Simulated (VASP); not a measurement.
# Si (a cell with a defect) in VASP: further runs, part 2 of 2

VASP 6.6.1. The steps go on from the part before.

## 4. Single point, LDA

Input file INCAR:

```
SYSTEM = Si
PREC     = Accurate       ! precision mode
ENCUT    = 520            ! plane-wave cutoff, eV
EDIFF    = 1E-7           ! SCF threshold, eV
ISMEAR   = 0              ! smearing method
SIGMA    = 0.02           ! smearing width, eV
LREAL    = Auto         
LASPH    = .True.         ! aspherical terms in the spheres
NELM     = 100            ! most SCF steps
ALGO     = Normal         ! electronic algorithm
ISIF     = 2              ! what is computed and relaxed
LWAVE    = .False.        ! write WAVECAR
LCHARG   = .True.         ! write CHGCAR
LELF     = .True.         ! ELF
LVHAR    = .True.       
NBANDS   = 48             ! bands
```

Input file KPOINTS:

```
Automatic mesh
0
Gamma
  2 2 2
  0 0 0
```

Input file POSCAR:

```
Si
1.0
    0.0000000000      5.4300000000      5.4300000000
    5.4300000000      0.0000000000      5.4300000000
    5.4300000000      5.4300000000      0.0000000000
Si
17
Direct
    0.0120796501      0.0119890424     -0.0369078269
    0.1173232965      0.1172984346      0.1208245856
   -0.0045783610     -0.0046262431      0.4995774401
    0.1359945672      0.1359404236      0.5914621547
   -0.0114881215      0.5029500000      0.0048577348
    0.1175406998      0.6437127072      0.1207232044
   -0.0045177716      0.5089875691      0.4994639963
    0.1194319521      0.6234337937      0.6330080110
    0.5030026703     -0.0115371087      0.0048693370
    0.6438016575      0.1174736648      0.1207434622
    0.5090372007     -0.0045777164      0.4994863720
    0.6234868324      0.1193711786      0.6330225599
    0.5030817680      0.5030138122      0.0048093923
    0.6177139963      0.6176618785      0.1463141805
    0.4931139963      0.4930532228      0.5200784530
    0.6235200737      0.6234600368      0.6329475138
    0.2662471455      0.2661425414      1.2005449355
```

Potentials or basis: VASP PAW LDA potentials, release 64 (Si).

Run with:

```sh
cat potpaw_LDA.64/Si/POTCAR > POTCAR
mpirun -np 1 vasp_std > vasp.out
```

OUTCAR:

```text
SYSTEM = Si
   PREC = Accurate
   ENCUT = 520
   EDIFF = 1E-7
   ISMEAR = 0
   LREAL = Auto
   LASPH = .True.
   NELM = 100
   ISIF = 2

 ion  position               nearest neighbor table
   1  0.012  0.012  0.963-   6 2.32  10 2.32   2 2.32   4 2.33
   2  0.117  0.117  0.121-   1 2.32   3 2.38  17 2.39   5 2.42   9 2.42
   3  0.995  0.995  0.500-  12 2.33   8 2.33   4 2.35   2 2.38  17 2.95
   4  0.136  0.136  0.591-   1 2.33   3 2.35  11 2.35   7 2.35  17 2.45
   5  0.989  0.503  0.005-  14 2.33   8 2.33   2 2.42   6 2.42  17 2.59
   6  0.118  0.644  0.121-   1 2.32   7 2.38  17 2.39  13 2.42   5 2.42
   7  0.995  0.509  0.499-   8 2.33  16 2.33   4 2.35   6 2.38  17 2.95
   8  0.119  0.623  0.633-   5 2.33   3 2.33   7 2.33  15 2.34
   9  0.503  0.988  0.005-  14 2.33  12 2.33   2 2.42  10 2.42  17 2.59
[... 615 lines left out ...]
  external PRESSURE =      14.8548376 kB  Pullay stress =       0.0000000 kB

 VOLUME and BASIS-vectors are now :
 -----------------------------------------------------------------------------
  energy-cutoff  :      520.00
  volume of cell :      320.21
      direct lattice vectors                 reciprocal lattice vectors
     0.000000000  5.430000000  5.430000000    -0.092081031  0.092081031  0.092081031
     5.430000000  0.000000000  5.430000000     0.092081031 -0.092081031  0.092081031
     5.430000000  5.430000000  0.000000000     0.092081031  0.092081031 -0.092081031

 POSITION                                       TOTAL-FORCE (eV/Angst)
 -----------------------------------------------------------------------------------
      5.29469      5.29518      0.13069         0.059363      0.059605     -0.060676
      1.29301      1.29314      1.27400         0.016571      0.017106      0.098889
      8.11758      8.11784     10.81002         0.001624      0.001666      0.031938
      3.94980      3.95009      1.47661         0.083348      0.083624     -0.084213
      2.75740      5.39400      8.09864        -0.021393     -0.028493      0.022222
      4.15089      1.29377      4.13361        -0.097672      0.016051     -0.017335
[... 9 lines left out ...]
      6.82229      6.82262      6.77110        -0.020192     -0.020353      0.024707
      2.53411      2.53468      2.89088         0.168044      0.167626     -0.164468
 -----------------------------------------------------------------------------------
    total drift:                               -0.001558     -0.001728     -0.000479

  FREE ENERGIE OF THE ION-ELECTRON SYSTEM (eV)
  ---------------------------------------------------
  free  energy   TOTEN  =       -97.4475963673 eV

  energy  without entropy=      -97.4437402411  energy(sigma->0) =      -97.44566830
```

OSZICAR:

```text
N       E                     dE             d eps       ncg     rms          rms(c)
DAV:   1     0.156900987472E+03    0.15690E+03   -0.26083E+04   768   0.117E+03
DAV:   2    -0.842392527969E+02   -0.24114E+03   -0.22795E+03   928   0.172E+02
DAV:   3    -0.992803763922E+02   -0.15041E+02   -0.14696E+02   976   0.382E+01
DAV:   4    -0.996336255656E+02   -0.35325E+00   -0.35128E+00   952   0.720E+00
DAV:   5    -0.996438100351E+02   -0.10184E-01   -0.10178E-01   976   0.111E+00    0.150E+01
DAV:   6    -0.980865678609E+02    0.15572E+01   -0.11575E+00   896   0.312E+00    0.898E+00
DAV:   7    -0.974467958798E+02    0.63977E+00   -0.15592E+00   904   0.351E+00    0.942E-01
DAV:   8    -0.974489258705E+02   -0.21300E-02   -0.83700E-02   912   0.106E+00    0.484E-01
DAV:   9    -0.974475872416E+02    0.13386E-02   -0.52768E-03   928   0.249E-01    0.208E-01
DAV:  10    -0.974475784822E+02    0.87594E-05   -0.61076E-04   944   0.807E-02    0.903E-02
DAV:  11    -0.974475957749E+02   -0.17293E-04   -0.64737E-05   928   0.302E-02    0.268E-02
DAV:  12    -0.974475963413E+02   -0.56634E-06   -0.48485E-06   976   0.836E-03    0.849E-03
DAV:  13    -0.974475963728E+02   -0.31532E-07   -0.14694E-06   896   0.401E-03    0.170E-03
DAV:  14    -0.974475963673E+02    0.54879E-08   -0.13448E-07   632   0.142E-03
   1 F= -.97447596E+02 E0= -.97445668E+02  d E =-.385613E-02
```

stdout:

```text
POSCAR found type information on POSCAR Si
 POSCAR found :  1 types and      17 ions
 scaLAPACK will be used
 LDA part: xc-table for (Slater(with rela. corr.)+CA(PZ))
 , standard interpolation
 POSCAR, INCAR and KPOINTS ok, starting setup
 FFT: planning ... GRIDC
 FFT: planning ... GRID_SOFT
 FFT: planning ... GRID
 WAVECAR not read
 entering main loop
```

Wall time 5.4 min (1 thread of AMD EPYC 7R43 (Zen 3), shared host); peak memory 0.34 GiB.

What came out:

- Free energy: -97.4476 eV
- Pressure: 1.5 GPa
- Largest force: 0.289 eV/Å
- Band gap on the k mesh: zero (band 34 reaches 6.78 eV, above the bottom of band 35 at 6.65 eV)

Forces on the atoms (eV/Å):
```
Si   0.059  0.060 -0.061
Si   0.017  0.017  0.099
Si   0.002  0.002  0.032
Si   0.083  0.084 -0.084
Si  -0.021 -0.028  0.022
Si  -0.098  0.016 -0.017
Si  -0.032  0.002 -0.002
Si  -0.021 -0.024  0.020
Si  -0.028 -0.022  0.022
Si   0.016 -0.098 -0.018
Si   0.001 -0.032 -0.001
Si  -0.024 -0.021  0.020
Si  -0.023 -0.023  0.029
Si  -0.039 -0.040  0.039
Si  -0.040 -0.040  0.040
Si  -0.020 -0.020  0.025
Si   0.168  0.168 -0.164
```

Caveat: the k points lie up to 0.50 Å⁻¹ apart.
